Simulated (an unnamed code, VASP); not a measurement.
**Two plane-wave programs on Sr4Ir**

```xyz
5
Lattice="-3.7059 3.7059 3.7059 3.7059 -3.7059 3.7059 3.7059 3.7059 -3.7059" Properties=species:S:1:pos:R:3 pbc="T T T"
Sr    1.8530    1.8530    1.8530
Sr    1.8530    1.8530   -1.8530
Sr    1.8530   -1.8530    1.8530
Sr   -1.8530    1.8530    1.8530
Ir    0.0000    0.0000    0.0000
```

Alike in both runs: functional PBE; k mesh 4 × 4 × 4; occupations gaussian, width 0.1 eV; no spin polarisation.

The unnamed code relaxed the structure, and its values are those at the end. VASP's run is a single point on that final structure, the one shown.

```csv
,VASP,unnamed code
version,VASP 6.6.1,unnamed code
potentials or method,"VASP PAW PBE potentials, release 64 (Sr_sv, Ir)","scalar-relativistic, plane waves, PAW"
plane-wave cutoff (eV),520,420
valence electrons in the cell,49,57
```

```tsv
	VASP	unnamed code	unnamed code less VASP
gap on the k mesh at the Fermi level (eV)	none	none	-
pressure (GPa)	0.0	-0.1	-0.08
```

A gap of «none» marks a metal or a gap that the smearing closes. VASP's potentials hold 49 valence electrons a cell and the unnamed code's 57, so a difference there can come from the potentials and not from the codes.

Spin-orbit coupling is off throughout.

Cost of the runs:

|  | unnamed code | VASP |
| --- | --- | --- |
| wall time | 17 s | not given |
| run on | 1 thread | 1 core |
| processor | Intel Xeon Platinum 8581C (Emerald Rapids) | Intel Xeon Platinum 8259CL (Skylake/Cascade Lake) |
| launch command | `dft run input.yaml --threads 1 --pin off --max-ram 2560MiB --backend cpu --events-out ev --progress --plain --runs-dir out` | `mpirun -np 1 vasp_std > vasp.out` |

Each run was timed once on a host shared with other jobs, which can slow it. The unnamed code's time covers its whole relaxation, of 6 steps. The unnamed code was a development build. These times show the scale of the cost.
